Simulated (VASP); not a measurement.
Set up this calculation in VASP 6.6.1, as the native input.

```
Task                   : relaxation of cell and atoms
Functional             : PBE
Potentials or basis    : VASP PAW PBE potentials, release 64 (Si, Pd, W_sv)
Cutoff                 : 600 eV
k mesh                 : 8 × 8 × 4
Occupations            : gaussian, width 0.1 eV
Spin                   : no spin polarisation
Dipole correction      : no
Further INCAR settings : ALGO = Fast; EDIFF = 1e-06; IBRION = 2; EDIFFG = -0.001; NSW = 80; ISIF = 3
```

The structure of Si5PdW lies in POSCAR:

```
Si5PdW
1.0
    3.8096299708      0.0000000000      0.0000000000
    0.0000000000      3.8096299708      0.0000000000
    0.0000000000      0.0000000000      7.2399695721
Si Pd W
5 1 1
Direct
    0.5000000000      0.0000000000      0.7638060459
    0.5000000000      0.0000000000      0.2361939541
    0.0000000000      0.5000000000      0.7638060459
    0.0000000000      0.5000000000      0.2361939541
    0.0000000000      0.0000000000      0.5000000000
    0.0000000000      0.0000000000      0.0000000000
    0.5000000000      0.5000000000      0.5000000000
```

The input as run:

INCAR

```
PREC = Accurate
ENCUT = 600
EDIFF = 1E-6
ISMEAR = 0
SIGMA = 0.1
LREAL = False
LASPH = True
NELM = 100
ALGO = Fast
ISIF = 3
LWAVE = False
LCHARG = False
GGA = PE
IBRION = 2
NSW = 80
EDIFFG = -0.001
```

KPOINTS

```
regular mesh
0
Gamma
  8 8 4
```

Potentials or basis: VASP PAW PBE potentials, release 64 (Si, Pd, W_sv).

Run with:

```bash
$ cat potpaw_PBE.64/Si/POTCAR potpaw_PBE.64/Pd/POTCAR potpaw_PBE.64/W_sv/POTCAR > POTCAR
$ mpirun -np 1 vasp_std > vasp.out
```

Results of the run:

The energy gained by relaxing is 0.0 meV/atom. The ionic steps are 11 and the pressure after relaxing is 0.0 GPa. The band gap on the k mesh is zero (bands 22 and 23 overlap by 0.96 eV).

Caveat: spin-orbit coupling is left out, which moves the levels of the heavy elements.

Run time: 16 min on 1 thread of Oxide Virtual Turin-like Processor, on a shared host, peak memory 0.3 GiB.
